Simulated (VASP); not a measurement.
# Cd47S48 (a cell with a defect) in VASP: a series of runs, part 2 of 2

VASP 6.6.1. Earlier steps stand in the parts before.

## 3. Single point, PBEsol

INCAR reads:

```
PREC = Accurate
ENCUT = 400
EDIFF = 1E-6
ISMEAR = -1
SIGMA = 0.05
LREAL = Auto
LASPH = T
NELM = 120
ALGO = Normal
ISIF = 2
LWAVE = F
LCHARG = F
GGA = PS
NELECT = 854.0
ISYM = -1
NBANDS = 479
GGA_COMPAT = F
KPAR = 1
```

KPOINTS reads:

```
explicit points
1
Reciprocal
  0.25000000   0.25000000   0.25000000 1
```

POSCAR reads:

```
Cd47S48
1.0
   12.3705040000      0.0000000000      0.0000000000
    0.0000000000     14.2842280000      0.0000000000
    0.0000000000      0.0000000000     13.4212560000
Cd S
47 48
Direct
    0.1682080000      0.0847110000      0.2514870000
    0.1679610000      0.0853150000      0.7497040000
    0.0002620000      0.3352300000      0.2516220000
    0.9999820000      0.3347320000      0.7487220000
    0.5000600000      0.0849870000      0.2521960000
    0.5001700000      0.0858030000      0.7475950000
    0.3354670000      0.3350540000      0.2600030000
    0.3417250000      0.3382740000      0.7459590000
    0.1679360000      0.5829160000      0.2522110000
    0.1685500000      0.5823140000      0.7471010000
    0.0003190000      0.8329940000      0.2513330000
    0.0000320000      0.8333340000      0.7502020000
    0.8323000000      0.0846960000      0.2511170000
    0.8321950000      0.0851190000      0.7497720000
    0.6649300000      0.3349890000      0.2599460000
    0.6583750000      0.3381940000      0.7455400000
    0.5000940000      0.5817410000      0.2597950000
    0.4999720000      0.5751960000      0.7454890000
    0.3339150000      0.8323520000      0.2513340000
    0.3340390000      0.8322880000      0.7495270000
    0.8323590000      0.5828700000      0.2519590000
    0.8315360000      0.5821880000      0.7472200000
    0.6661840000      0.8324390000      0.2512740000
    0.6661210000      0.8321840000      0.7494660000
    0.0001800000      0.1684740000      0.4983330000
    0.0000120000      0.1678310000      0.0007040000
    0.3339610000      0.1761130000      0.4970120000
    0.3340680000      0.1685990000      0.0004670000
    0.1753170000      0.4127480000      0.4967000000
    0.1679060000      0.4166010000      0.0004800000
    0.9997430000      0.6648790000      0.5000120000
    0.0001230000      0.6655460000      0.0003830000
    0.6664350000      0.1759790000      0.4966930000
    0.6660940000      0.1687410000      0.0004760000
    0.5002250000      0.4170950000      0.0006940000
    0.3418620000      0.6620710000      0.4968680000
    0.3343510000      0.6655940000      0.0003940000
    0.1676700000      0.9172530000      0.5005830000
    0.1671190000      0.9171580000      0.0007570000
    0.8252490000      0.4126240000      0.4965010000
    0.8320090000      0.4166630000      0.0005040000
    0.6580980000      0.6620970000      0.4968300000
    0.6657510000      0.6655710000      0.0004630000
    0.5000110000      0.9178200000      0.4994210000
    0.5001350000      0.9175770000      0.0003060000
    0.8325780000      0.9172680000      0.5003450000
    0.8330850000      0.9170720000      0.0008600000
    0.0003000000      0.1673710000      0.1892650000
    0.0000730000      0.1669360000      0.6880150000
    0.3338440000      0.1685860000      0.1885880000
    0.3330880000      0.1680880000      0.6874130000
    0.1681750000      0.4164690000      0.1885010000
    0.1674260000      0.4158130000      0.6874570000
    0.0001290000      0.6663980000      0.1887150000
    0.0000810000      0.6667190000      0.6890830000
    0.6665150000      0.1685490000      0.1886000000
    0.6672790000      0.1681220000      0.6873610000
    0.5002610000      0.4170340000      0.1870940000
    0.4999480000      0.4169370000      0.6736880000
    0.3346580000      0.6660960000      0.1885160000
    0.3346420000      0.6670250000      0.6874660000
    0.1669870000      0.9172150000      0.1893040000
    0.1669220000      0.9173420000      0.6894100000
    0.8322840000      0.4162750000      0.1885990000
    0.8327110000      0.4158730000      0.6873060000
    0.6656160000      0.6661070000      0.1885490000
    0.6656110000      0.6668000000      0.6875190000
    0.5001500000      0.9174550000      0.1889190000
    0.5001520000      0.9175410000      0.6886020000
    0.8332440000      0.9171360000      0.1894360000
    0.8333070000      0.9172870000      0.6892420000
    0.1678600000      0.0841490000      0.4395920000
    0.1668440000      0.0838910000      0.9388290000
    0.0003790000      0.3357610000      0.4396210000
    0.0000040000      0.3341920000      0.9381280000
    0.5000510000      0.0843550000      0.4397560000
    0.5000980000      0.0838610000      0.9374510000
    0.3462270000      0.3401720000      0.4429860000
    0.3336170000      0.3339210000      0.9362880000
    0.1674600000      0.5835640000      0.4397890000
    0.1669870000      0.5835740000      0.9371190000
    0.0000800000      0.8334370000      0.4395780000
    0.9999410000      0.8334140000      0.9391420000
    0.8323720000      0.0841730000      0.4394110000
    0.8332700000      0.0838720000      0.9388910000
    0.6544240000      0.3401250000      0.4430290000
    0.6665800000      0.3338790000      0.9359950000
    0.4998470000      0.5711030000      0.4429340000
    0.5000860000      0.5835350000      0.9359210000
    0.3332910000      0.8325740000      0.4393530000
    0.3333970000      0.8333860000      0.9387810000
    0.8324670000      0.5834230000      0.4395290000
    0.8331890000      0.5835160000      0.9373320000
    0.6667460000      0.8323840000      0.4395010000
    0.6666600000      0.8333990000      0.9385920000
```

Potentials or basis: VASP PAW PBE potentials, release 64 (Cd, S).

Launch:

```console
cat potpaw_PBE.64/Cd/POTCAR potpaw_PBE.64/S/POTCAR > POTCAR
mpirun -np 4 vasp_std > vasp.out
```

OUTCAR:

```text
PREC = Accurate
   ENCUT = 400
   EDIFF = 1E-6
   ISMEAR = -1
   LREAL = Auto
   LASPH = T
   NELM = 120
   ISIF = 2
   GGA = PS
   NELECT = 854.0
   ISYM = -1

 ion  position               nearest neighbor table
   1  0.168  0.085  0.251-  50 2.52  72 2.52  48 2.53  62 2.53
   2  0.168  0.085  0.750-  51 2.50  49 2.52  63 2.53  73 2.54
   3  0.000  0.335  0.252-  74 2.52  64 2.52  52 2.53  48 2.54
   4  1.000  0.335  0.749-  65 2.51  53 2.51  49 2.53  75 2.54
   5  0.500  0.085  0.252-  76 2.52  50 2.53  56 2.53  68 2.54
[... 836 lines left out ...]
  Total        8.6562455      8.6318107      8.7173662     -0.1686638     -0.1110487     -0.1018367
  in kB        5.8479388      5.8314313      5.8892304     -0.1139450     -0.0750217     -0.0687983
  external PRESSURE =       5.8562001 kB  Pullay stress =       0.0000000 kB

 VOLUME and BASIS-vectors are now :
 -----------------------------------------------------------------------------
  energy-cutoff  :      400.00
  volume of cell :     2371.58
      direct lattice vectors                 reciprocal lattice vectors
    12.370504000  0.000000000  0.000000000     0.080837450  0.000000000  0.000000000
     0.000000000 14.284228000  0.000000000     0.000000000  0.070007284  0.000000000
     0.000000000  0.000000000 13.421256000     0.000000000  0.000000000  0.074508675

 POSITION                                       TOTAL-FORCE (eV/Angst)
 -----------------------------------------------------------------------------------
      2.08082      1.21003      3.37527        -0.002287      0.005571      0.003181
      2.07776      1.21866     10.06197         0.004188     -0.005376     -0.002304
      0.00324      4.78850      3.37708         0.002410      0.002469      0.015740
     12.37028      4.78139     10.04879         0.000733      0.012235     -0.001779
      6.18599      1.21397      3.38479         0.005882     -0.005366     -0.006164
      6.18735      1.22563     10.03366         0.001603     -0.000489      0.007724
[... 87 lines left out ...]
      8.24798     11.88996      5.89866        -0.001696      0.014315     -0.004045
      8.24692     11.90446     12.59708         0.003271     -0.006918      0.004185
 -----------------------------------------------------------------------------------
    total drift:                               -0.002648     -0.006864     -0.017612

  FREE ENERGIE OF THE ION-ELECTRON SYSTEM (eV)
  ---------------------------------------------------
  free  energy   TOTEN  =      -319.5727758258 eV

  energy  without entropy=     -319.5727757430  energy(sigma->0) =     -319.57277578
```

OSZICAR:

```text
N       E                     dE             d eps       ncg     rms          rms(c)
DAV:   1     0.564412782501E+04    0.56441E+04   -0.36018E+05   968   0.134E+03
DAV:   2     0.107866763501E+03   -0.55363E+04   -0.53966E+04  1064   0.368E+02
DAV:   3    -0.333724425369E+03   -0.44159E+03   -0.43869E+03  1064   0.983E+01
DAV:   4    -0.344322961697E+03   -0.10599E+02   -0.10529E+02  1048   0.139E+01
DAV:   5    -0.344670374185E+03   -0.34741E+00   -0.34696E+00  1072   0.220E+00    0.541E+01
DAV:   6    -0.320145498055E+03    0.24525E+02   -0.67634E+01  1160   0.195E+01    0.430E+01
DAV:   7    -0.320145096497E+03    0.40156E-03   -0.29009E+01  1032   0.710E+00    0.145E+01
DAV:   8    -0.319600562198E+03    0.54453E+00   -0.64742E+00  1072   0.555E+00    0.336E+00
DAV:   9    -0.319572282989E+03    0.28279E-01   -0.72871E-01  1056   0.243E+00    0.918E-01
DAV:  10    -0.319570591661E+03    0.16913E-02   -0.34767E-02  1104   0.481E-01    0.544E-01
DAV:  11    -0.319571598250E+03   -0.10066E-02   -0.61878E-03  1096   0.126E-01    0.292E-01
DAV:  12    -0.319572530678E+03   -0.93243E-03   -0.15712E-03  1128   0.765E-02    0.124E-01
DAV:  13    -0.319572715135E+03   -0.18446E-03   -0.45104E-04  1040   0.449E-02    0.718E-02
DAV:  14    -0.319572766686E+03   -0.51551E-04   -0.11384E-04  1072   0.181E-02    0.605E-02
DAV:  15    -0.319572770304E+03   -0.36189E-05   -0.39923E-05  1088   0.102E-02    0.194E-02
DAV:  16    -0.319572776471E+03   -0.61663E-05   -0.10798E-05   816   0.538E-03    0.200E-02
DAV:  17    -0.319572774897E+03    0.15739E-05   -0.15490E-06   632   0.231E-03    0.130E-02
DAV:  18    -0.319572775826E+03   -0.92898E-06   -0.28793E-06   728   0.231E-03
   1 F= -.31957278E+03 E0= -.31957278E+03  d E =-.828768E-07
```

It took 9 min on 4 MPI ranks of Intel Xeon Platinum 8488C (Sapphire Rapids), shared host; peak memory 0.64 GiB.

What came out:

```yaml
Free_energy: -319.5728 eV
Largest_force: 0.062 eV/Å
```

Forces on the atoms (eV/Å):
```
Cd  -0.002  0.006  0.003
Cd   0.004 -0.005 -0.002
Cd   0.002  0.002  0.016
Cd   0.001  0.012 -0.002
Cd   0.006 -0.005 -0.006
Cd   0.002  0.000  0.008
Cd  -0.003  0.000 -0.013
Cd  -0.002 -0.010  0.006
Cd  -0.011  0.001 -0.007
Cd   0.002  0.002  0.010
Cd  -0.011  0.008 -0.011
Cd   0.002 -0.003 -0.007
Cd  -0.001  0.009  0.016
Cd  -0.002 -0.001 -0.003
Cd   0.004 -0.001  0.002
Cd  -0.001 -0.003  0.007
Cd   0.002 -0.011  0.003
Cd   0.002 -0.007  0.005
Cd   0.000 -0.002 -0.008
Cd  -0.001  0.004  0.006
Cd   0.007 -0.003 -0.006
Cd   0.008  0.008  0.016
Cd   0.005 -0.009  0.008
Cd   0.006  0.000 -0.004
Cd  -0.005  0.012  0.004
Cd   0.006  0.003  0.009
Cd   0.001  0.000 -0.012
Cd   0.001  0.002  0.005
Cd   0.009  0.001 -0.004
Cd   0.010  0.002 -0.003
Cd   0.010  0.007  0.000
Cd   0.003  0.012 -0.008
Cd  -0.007  0.004 -0.002
Cd   0.001 -0.003  0.007
Cd  -0.001 -0.003 -0.011
Cd  -0.002  0.008 -0.001
Cd   0.011  0.002  0.008
Cd  -0.005  0.002 -0.012
Cd  -0.008 -0.003  0.004
Cd   0.008  0.003  0.000
Cd   0.002 -0.008  0.005
Cd   0.003 -0.011  0.004
Cd  -0.004  0.011  0.004
Cd   0.006 -0.010 -0.008
Cd  -0.002 -0.003  0.012
Cd  -0.003  0.004 -0.010
Cd  -0.005  0.003  0.007
S    0.001 -0.007 -0.009
S    0.000 -0.006 -0.005
S   -0.002  0.003 -0.006
S   -0.007  0.011  0.012
S    0.003 -0.005 -0.001
S   -0.007 -0.006 -0.004
S    0.005 -0.007  0.014
S   -0.006  0.003 -0.002
S   -0.002 -0.003 -0.009
S    0.006  0.001  0.001
S   -0.004  0.007  0.011
S    0.004  0.008 -0.060
S   -0.002  0.009 -0.007
S   -0.001 -0.001 -0.001
S    0.004 -0.004 -0.004
S   -0.003  0.002  0.009
S   -0.003  0.005 -0.012
S    0.007 -0.014 -0.004
S   -0.003  0.009 -0.005
S   -0.006  0.008 -0.008
S   -0.007  0.011 -0.008
S   -0.003 -0.002  0.005
S    0.011 -0.010 -0.009
S   -0.002  0.000  0.008
S    0.010 -0.012  0.002
S   -0.001  0.002 -0.002
S   -0.004 -0.005 -0.007
S   -0.004 -0.003  0.002
S    0.001  0.006  0.015
S   -0.001  0.003 -0.011
S    0.039  0.036  0.032
S   -0.003  0.003 -0.006
S   -0.008 -0.003  0.011
S   -0.008 -0.007 -0.011
S    0.004 -0.003  0.012
S    0.011 -0.006  0.005
S    0.004 -0.015 -0.004
S   -0.007 -0.003 -0.001
S   -0.052  0.024  0.019
S   -0.004  0.006 -0.007
S    0.008 -0.057  0.013
S   -0.006 -0.003 -0.003
S    0.000 -0.006  0.012
S    0.003 -0.001 -0.010
S   -0.008 -0.004  0.015
S    0.000  0.002 -0.022
S   -0.002  0.014 -0.004
S    0.003 -0.007  0.004
```

Levels at points of the mesh, in eV from the Fermi level:
```csv
k point,band 425,band 426,band 427,band 428,band 429,band 430
"(0.25, 0.25, 0.25)",-1.05,-0.96,-0.90,0.88,1.67,1.78
```

Caveat: the cell carries a net charge on a neutralising background, which shifts energy and pressure; the cell is charged against a uniform background, so pressure and absolute levels hang on convention; the PAW data sets were made with another functional, which shifts forces and pressure a little.
